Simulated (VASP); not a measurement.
# SbPt (Fm-3m) in VASP: further runs, part 2 of 2

VASP 6.6.1.

## 4. Single point, PBE (20.51 Å³/atom)

This run uses another cell than the first one, of 20.51 Å³/atom.

Contents of INCAR:

```
SYSTEM = SbPt
ALGO = Normal
EDIFF = 1E-6
ENCUT = 500
GGA = PE
GGA_COMPAT = .FALSE.
ISIF = 2
ISMEAR = 0
LASPH = .TRUE.
LCHARG = .FALSE.
LREAL = .FALSE.
LWAVE = .FALSE.
NBANDS = 14
NELM = 120
PREC = Accurate
SIGMA = 0.05
```

Contents of KPOINTS:

```
k-points
0
G
  12 12 12
  0 0 0
```

Contents of POSCAR:

```
SbPt
1.0
    0.0000000000      2.7371615446      2.7371615446
    2.7371615446      0.0000000000      2.7371615446
    2.7371615446      2.7371615446      0.0000000000
Pt Sb
1 1
Direct
    0.5000000000      0.5000000000      0.5000000000
    0.0000000000      0.0000000000      0.0000000000
```

Potentials or basis: VASP PAW PBE potentials, release 64 (Pt, Sb).

The run is started by

```bash
> cat potpaw_PBE.64/Pt/POTCAR potpaw_PBE.64/Sb/POTCAR > POTCAR
> mpirun -np 1 vasp_std > vasp.out
```

OUTCAR:

```text
SYSTEM = SbPt
   EDIFF = 1E-6
   ENCUT = 500
   GGA = PE
   ISIF = 2
   ISMEAR = 0
   LASPH = .TRUE.
   LREAL = .FALSE.
   NELM = 120
   PREC = Accurate

 ion  position               nearest neighbor table
   1  0.500  0.500  0.500-   2 2.74   2 2.74   2 2.74   2 2.74   2 2.74   2 2.74
   2  0.000  0.000  0.000-   1 2.74   1 2.74   1 2.74   1 2.74   1 2.74   1 2.74

  LATTYP: Found a face centered cubic cell.
 ALAT       =     5.4743230892

  Lattice vectors:

 A1 = (   0.0000000000,   2.7371615446,   2.7371615446)
 A2 = (   2.7371615446,   0.0000000000,   2.7371615446)
 A3 = (   2.7371615446,   2.7371615446,   0.0000000000)

Analysis of symmetry for initial positions (statically):
=====================================================================
 Subroutine PRICEL returns:
 Original cell was already a primitive cell.

 Routine SETGRP: Setting up the symmetry group for a
 face centered cubic supercell.

 Subroutine GETGRP returns: Found 48 space group operations
 (whereof 48 operations were pure point group operations)
 out of a pool of 48 trial point group operations.

The static configuration has the point symmetry O_h .
[... 174 lines left out ...]
      5       6.3004      2.00000
      6       6.3004      2.00000
      7      10.9123      0.00000
      8      10.9123      0.00000
      9      10.9123      0.00000
     10      14.6417      0.00000
     11      17.5196      0.00000
     12      20.2065      0.00000
     13      20.2065      0.00000
     14      20.2065      0.00000
[... 377 lines left out ...]
      1      -0.0701      2.00000
      2       2.9047      2.00000
      3       4.8756      2.00000
      4       4.8965      2.00000
      5       6.9732      2.00000
      6       7.0148      2.00000
      7       7.4258      2.00000
      8      11.0398      0.00000
      9      12.7562      0.00000
     10      14.1622      0.00000
     11      17.0591      0.00000
     12      17.4106      0.00000
     13      19.9699      0.00000
     14      21.7858      0.00000

 [... further k-points ...]

------------------------ aborting loop because EDIFF is reached ----------------------------------------

  FORCE on cell =-STRESS in cart. coord.  units (eV):
  Direction    XX          YY          ZZ          XY          YZ          ZX
  --------------------------------------------------------------------------------------
  -------------------------------------------------------------------------------------
  Total        1.2852267      1.2852267      1.2852267      0.0000000     -0.0000000      0.0000000
  in kB       50.2063948     50.2063948     50.2063948      0.0000000     -0.0000000      0.0000000
  external PRESSURE =      50.2063948 kB  Pullay stress =       0.0000000 kB

 VOLUME and BASIS-vectors are now :
 -----------------------------------------------------------------------------
  energy-cutoff  :      500.00
  volume of cell :       41.01
      direct lattice vectors                 reciprocal lattice vectors
     0.000000000  2.737161545  2.737161545    -0.182670987  0.182670987  0.182670987
     2.737161545  0.000000000  2.737161545     0.182670987 -0.182670987  0.182670987
     2.737161545  2.737161545  0.000000000     0.182670987  0.182670987 -0.182670987

 POSITION                                       TOTAL-FORCE (eV/Angst)
 -----------------------------------------------------------------------------------
      2.73716      2.73716      2.73716         0.000000      0.000000      0.000000
      0.00000      0.00000      0.00000        -0.000000     -0.000000      0.000000
 -----------------------------------------------------------------------------------
    total drift:                                0.000000      0.000000      0.000000

  FREE ENERGIE OF THE ION-ELECTRON SYSTEM (eV)
  ---------------------------------------------------
  free  energy   TOTEN  =       -10.7862054570 eV

  energy  without entropy=      -10.7849505505  energy(sigma->0) =      -10.78557800
```

OSZICAR:

```text
N       E                     dE             d eps       ncg     rms          rms(c)
DAV:   1     0.635189794720E+02    0.63519E+02   -0.59128E+03  2024   0.852E+02
DAV:   2    -0.920746128309E+01   -0.72726E+02   -0.66269E+02  2422   0.180E+02
DAV:   3    -0.109802227747E+02   -0.17728E+01   -0.17515E+01  2454   0.287E+01
DAV:   4    -0.109920632118E+02   -0.11840E-01   -0.11839E-01  2418   0.272E+00
DAV:   5    -0.109922103056E+02   -0.14709E-03   -0.14709E-03  2466   0.319E-01    0.744E+00
DAV:   6    -0.108225564324E+02    0.16965E+00   -0.69459E-01  2262   0.693E+00    0.363E+00
DAV:   7    -0.107942421931E+02    0.28314E-01   -0.52373E-02  2178   0.197E+00    0.218E+00
DAV:   8    -0.107863395501E+02    0.79026E-02   -0.22498E-02  2454   0.117E+00    0.220E-01
DAV:   9    -0.107862418471E+02    0.97703E-04   -0.46087E-04  2298   0.156E-01    0.173E-01
DAV:  10    -0.107862027799E+02    0.39067E-04   -0.21864E-04  2226   0.929E-02    0.207E-02
DAV:  11    -0.107862076991E+02   -0.49191E-05   -0.25634E-05  2568   0.398E-02    0.204E-02
DAV:  12    -0.107862058585E+02    0.18405E-05   -0.29351E-06  2232   0.127E-02    0.467E-03
DAV:  13    -0.107862054570E+02    0.40152E-06   -0.17746E-07  1470   0.317E-03
   1 F= -.10786205E+02 E0= -.10785578E+02  d E =-.125491E-02
```

It took 58 s on 1 thread of Intel Xeon 8259CL, shared host; peak memory 0.19 GiB.

Results:

```yaml
Free_energy: -10.7862 eV
Pressure: 5.0 GPa
Band_gap_on_the_k_mesh: zero (an odd number of electrons rules out a gap without spin polarisation)
```

Caveat: the cell stands under pressure; spin-orbit coupling is left out, which moves the levels of the heavy elements; an odd number of electrons without spin polarisation forces a metal; a magnetic or distorted state may lie lower.

## 5. Single point, PBE (20.93 Å³/atom)

This run uses another cell than the first one, of 20.93 Å³/atom.

INCAR, as its differences from that of step 4:

```diff
@@ -9,4 +9,6 @@
 LASPH = .TRUE.
-LCHARG = .FALSE.
+LCHARG = .TRUE.
+LELF = .TRUE.
 LREAL = .FALSE.
+LVHAR = .TRUE.
 LWAVE = .FALSE.
```

KPOINTS is that of step 4.

Contents of POSCAR:

```
SbPt
1.0
    0.0000000000      2.7560391173      2.7560391173
    2.7560391173      0.0000000000      2.7560391173
    2.7560391173      2.7560391173      0.0000000000
Pt Sb
1 1
Direct
    0.5000000000      0.5000000000      0.5000000000
    0.0000000000      0.0000000000      0.0000000000
```

Potentials or basis: VASP PAW PBE potentials, release 64 (Pt, Sb).

The run is started by

```bash
> cat potpaw_PBE.64/Pt/POTCAR potpaw_PBE.64/Sb/POTCAR > POTCAR
> mpirun -np 1 vasp_std > vasp.out
```

OUTCAR:

```text
SYSTEM = SbPt
   EDIFF = 1E-6
   ENCUT = 500
   GGA = PE
   ISIF = 2
   ISMEAR = 0
   LASPH = .TRUE.
   LREAL = .FALSE.
   NELM = 120
   PREC = Accurate

 ion  position               nearest neighbor table
   1  0.500  0.500  0.500-   2 2.76   2 2.76   2 2.76   2 2.76   2 2.76   2 2.76
   2  0.000  0.000  0.000-   1 2.76   1 2.76   1 2.76   1 2.76   1 2.76   1 2.76

  LATTYP: Found a face centered cubic cell.
 ALAT       =     5.5120782346

  Lattice vectors:

 A1 = (   0.0000000000,   2.7560391173,   2.7560391173)
 A2 = (   2.7560391173,   0.0000000000,   2.7560391173)
 A3 = (   2.7560391173,   2.7560391173,   0.0000000000)

Analysis of symmetry for initial positions (statically):
=====================================================================
 Subroutine PRICEL returns:
 Original cell was already a primitive cell.

 Routine SETGRP: Setting up the symmetry group for a
 face centered cubic supercell.

 Subroutine GETGRP returns: Found 48 space group operations
 (whereof 48 operations were pure point group operations)
 out of a pool of 48 trial point group operations.

The static configuration has the point symmetry O_h .

Analysis of symmetry for dynamics (positions and initial velocities):
=====================================================================
 Subroutine PRICEL returns:
 Original cell was already a primitive cell.

 Routine SETGRP: Setting up the symmetry group for a
 face centered cubic supercell.

 Subroutine GETGRP returns: Found 48 space group operations
 (whereof 48 operations were pure point group operations)
 out of a pool of 48 trial point group operations.

The dynamic configuration has the point symmetry O_h .

 Subroutine INISYM returns: Found 48 space group operations
 (whereof 48 operations are pure point group operations),
 and found     1 'primitive' translations

----------------------------------------------------------------------------------------

                                     Primitive cell

[... 120 lines left out ...]
   LRPA    =     F    only Hartree local field effects (RPA)
 non-spin polarized calculation
 Gauss-broadening in eV      SIGMA  =   0.05
  energy-cutoff  :      500.00
  volume of cell :       41.87
 maximum number of plane-waves:      1074
   NGX = 15   NGY = 15   NGZ = 15

 number of electron      15.0000003 magnetization

 Free energy of the ion-electron system (eV)
  ---------------------------------------------------
  ext. energy  EPLUGINS =         0.00000000
  ---------------------------------------------------
  free energy    TOTEN  =       -10.80544339 eV

  energy without entropy =      -10.80403216  energy(sigma->0) =      -10.80473777

 E-fermi :   9.3014     XC(G=0): -11.3380

 val. band max:        9.2970454147   @ k =   0.1667   0.0833   0.0000
 cond. band min:       9.3139435774   @ k =  -0.2500   0.4167   0.1667
 fundamental gap:      0.0168981627
 Fermi energy:         9.3014087636

 k-point     1 :       0.0000    0.0000    0.0000
  band No.  band energies     occupation
      1      -2.9761      2.00000
      2       5.9998      2.00000
      3       5.9998      2.00000
      4       5.9998      2.00000
      5       6.0723      2.00000
      6       6.0723      2.00000
      7      10.5706      0.00000
      8      10.5706      0.00000
      9      10.5706      0.00000
     10      14.0813      0.00000
     11      17.2687      0.00000
     12      19.7894      0.00000
     13      19.7894      0.00000
     14      19.7894      0.00000
[... 377 lines left out ...]
      1      -0.2990      2.00000
      2       2.7458      2.00000
      3       4.6873      2.00000
      4       4.7043      2.00000
      5       6.7338      2.00000
      6       6.7703      2.00000
      7       7.1642      2.00000
      8      10.6925      0.00000
      9      12.3879      0.00000
     10      13.8040      0.00000
     11      16.6345      0.00000
     12      16.9918      0.00000
     13      19.5301      0.00000
     14      21.3624      0.00000

 [... further k-points ...]

------------------------ aborting loop because EDIFF is reached ----------------------------------------

  FORCE on cell =-STRESS in cart. coord.  units (eV):
  Direction    XX          YY          ZZ          XY          YZ          ZX
  --------------------------------------------------------------------------------------
  -------------------------------------------------------------------------------------
  Total        0.5687781      0.5687781      0.5687781     -0.0000000     -0.0000000      0.0000000
  in kB       21.7654319     21.7654319     21.7654319     -0.0000000     -0.0000000      0.0000000
  external PRESSURE =      21.7654319 kB  Pullay stress =       0.0000000 kB

 VOLUME and BASIS-vectors are now :
 -----------------------------------------------------------------------------
  energy-cutoff  :      500.00
  volume of cell :       41.87
      direct lattice vectors                 reciprocal lattice vectors
     0.000000000  2.756039117  2.756039117    -0.181419776  0.181419776  0.181419776
     2.756039117  0.000000000  2.756039117     0.181419776 -0.181419776  0.181419776
     2.756039117  2.756039117  0.000000000     0.181419776  0.181419776 -0.181419776

 POSITION                                       TOTAL-FORCE (eV/Angst)
 -----------------------------------------------------------------------------------
      2.75604      2.75604      2.75604         0.000000     -0.000000     -0.000000
      0.00000      0.00000      0.00000        -0.000000      0.000000      0.000000
 -----------------------------------------------------------------------------------
    total drift:                                0.000000      0.000000      0.000000

  FREE ENERGIE OF THE ION-ELECTRON SYSTEM (eV)
  ---------------------------------------------------
  free  energy   TOTEN  =       -10.8054433888 eV

  energy  without entropy=      -10.8040321588  energy(sigma->0) =      -10.80473777
```

OSZICAR:

```text
N       E                     dE             d eps       ncg     rms          rms(c)
DAV:   1     0.636114084757E+02    0.63611E+02   -0.58695E+03  2024   0.851E+02
DAV:   2    -0.912143343427E+01   -0.72733E+02   -0.65809E+02  2378   0.178E+02
DAV:   3    -0.109952709015E+02   -0.18738E+01   -0.18570E+01  2472   0.293E+01
DAV:   4    -0.110076657185E+02   -0.12395E-01   -0.12394E-01  2352   0.276E+00
DAV:   5    -0.110078246829E+02   -0.15896E-03   -0.15896E-03  2574   0.327E-01    0.707E+00
DAV:   6    -0.108418839284E+02    0.16594E+00   -0.70233E-01  2238   0.690E+00    0.345E+00
DAV:   7    -0.108134069417E+02    0.28477E-01   -0.57205E-02  2118   0.203E+00    0.210E+00
DAV:   8    -0.108055632761E+02    0.78437E-02   -0.24362E-02  2436   0.122E+00    0.233E-01
DAV:   9    -0.108054761856E+02    0.87090E-04   -0.47015E-04  2286   0.157E-01    0.179E-01
DAV:  10    -0.108054394666E+02    0.36719E-04   -0.23007E-04  2250   0.956E-02    0.201E-02
DAV:  11    -0.108054455356E+02   -0.60690E-05   -0.18951E-05  2574   0.348E-02    0.186E-02
DAV:  12    -0.108054437418E+02    0.17937E-05   -0.21636E-06  2078   0.108E-02    0.382E-03
DAV:  13    -0.108054433888E+02    0.35306E-06   -0.16612E-07  1320   0.307E-03
   1 F= -.10805443E+02 E0= -.10804738E+02  d E =-.141123E-02
```

stdout:

```text
POSCAR found type information on POSCAR PtSb
 POSCAR found :  2 types and       2 ions
 scaLAPACK will be used
 LDA part: xc-table for (Slater+PW92), standard interpolation
 POSCAR, INCAR and KPOINTS ok, starting setup
 FFT: planning ... GRIDC
 FFT: planning ... GRID_SOFT
 FFT: planning ... GRID
 WAVECAR not read
 entering main loop
```

Run time: 50 s. Hardware: 1 thread of Intel Xeon 8259CL, shared host; peak memory 0.19 GiB.

Results:

```yaml
Free_energy: -10.8054 eV
Pressure: 2.2 GPa
Band_gap_on_the_k_mesh: zero (an odd number of electrons rules out a gap without spin polarisation)
```

Caveat: spin-orbit coupling is left out, which moves the levels of the heavy elements; an odd number of electrons without spin polarisation forces a metal; a magnetic or distorted state may lie lower.

## 6. Single point, PBE (21.24 Å³/atom)

This run uses another cell than the first one, of 21.24 Å³/atom.

Contents of INCAR:

```
SYSTEM = SbPt
ALGO     = Normal         ! electronic algorithm
EDIFF    = 1E-6           ! SCF threshold, eV
ENCUT    = 500            ! plane-wave cutoff, eV
GGA      = PE             ! functional
GGA_COMPAT= .False.      
ISIF     = 2              ! what is computed and relaxed
ISMEAR   = 0              ! smearing method
LASPH    = .True.         ! aspherical terms in the spheres
LCHARG   = .True.         ! write CHGCAR
LELF     = .True.         ! ELF
LREAL    = .False.        ! projectors in reciprocal space
LVHAR    = .True.       
LWAVE    = .False.        ! write WAVECAR
NBANDS   = 14             ! bands
NELM     = 120            ! most SCF steps
PREC     = Accurate       ! precision mode
SIGMA    = 0.05           ! smearing width, eV
```

Contents of KPOINTS:

```
k-points
0
Gamma
  12 12 12
  0 0 0
```

Contents of POSCAR:

```
SbPt
1.0
    0.0000000000      2.7693510044      2.7693510044
    2.7693510044      0.0000000000      2.7693510044
    2.7693510044      2.7693510044      0.0000000000
Pt Sb
1 1
Direct
    0.5000000000      0.5000000000      0.5000000000
    0.0000000000      0.0000000000      0.0000000000
```

Potentials or basis: VASP PAW PBE potentials, release 64 (Pt, Sb).

The run is started by

```bash
> cat potpaw_PBE.64/Pt/POTCAR potpaw_PBE.64/Sb/POTCAR > POTCAR
> mpirun -np 1 vasp_std > vasp.out
```

Wall time 72 s (1 thread of Intel Xeon 8259CL, shared host); peak memory 0.2 GiB.

Results (log left out):

- Free energy: -10.8104 eV
- Pressure: 0.4 GPa
- Band gap on the k mesh: zero (an odd number of electrons rules out a gap without spin polarisation)

Levels at points of the mesh, in eV from the Fermi level:
| k point | band 4 | band 5 | band 6 | band 7 | band 8 | band 9 | band 10 | band 11 |
| --- | --- | --- | --- | --- | --- | --- | --- | --- |
| (0.00, 0.00, 0.00) | -3.23 | -3.16 | -3.16 | 1.26 | 1.26 | 1.26 | 4.62 | 8.01 |
| (0.50, 0.00, 0.00) | -4.64 | -2.50 | -2.50 | -2.06 | 4.19 | 4.61 | 4.61 | 5.62 |
| (0.50, 0.50, 0.00) | -2.79 | -2.19 | -2.19 | -1.57 | -1.43 | -1.43 | 0.97 | 7.31 |

Caveat: spin-orbit coupling is left out, which moves the levels of the heavy elements; an odd number of electrons without spin polarisation forces a metal; a magnetic or distorted state may lie lower.

## 7. Overview

| cell | gap on the mesh (eV) | pressure (GPa) |
| --- | --- | --- |
| a = 3.845 Å, angles 60.0°, 2 atoms | none | 8.2 |
| a = 3.851 Å, angles 60.0°, 2 atoms | none | 7.4 |
| a = 3.871 Å, angles 60.0°, 2 atoms | none | 5.0 |
| a = 3.898 Å, angles 60.0°, 2 atoms | none | 2.2 |
| a = 3.916 Å, angles 60.0°, 2 atoms | none | 0.4 |

Alike in all rows: task single point; level PBE; potentials or basis VASP PAW PBE potentials, release 64 (Pt, Sb); no spin polarisation; k mesh 12 × 12 × 12; cutoff (eV) 500; smearing gaussian 0.05 eV.

Caveats: spin-orbit coupling is left out, which moves the levels of the heavy elements; an odd number of electrons without spin polarisation forces a metal; a magnetic or distorted state may lie lower; the cell stands under pressure (at least some runs).

Absolute energies hang on the potentials; compare differences alone.

The gap in the log of VASP goes by the Fermi energy; the results here count the filled bands.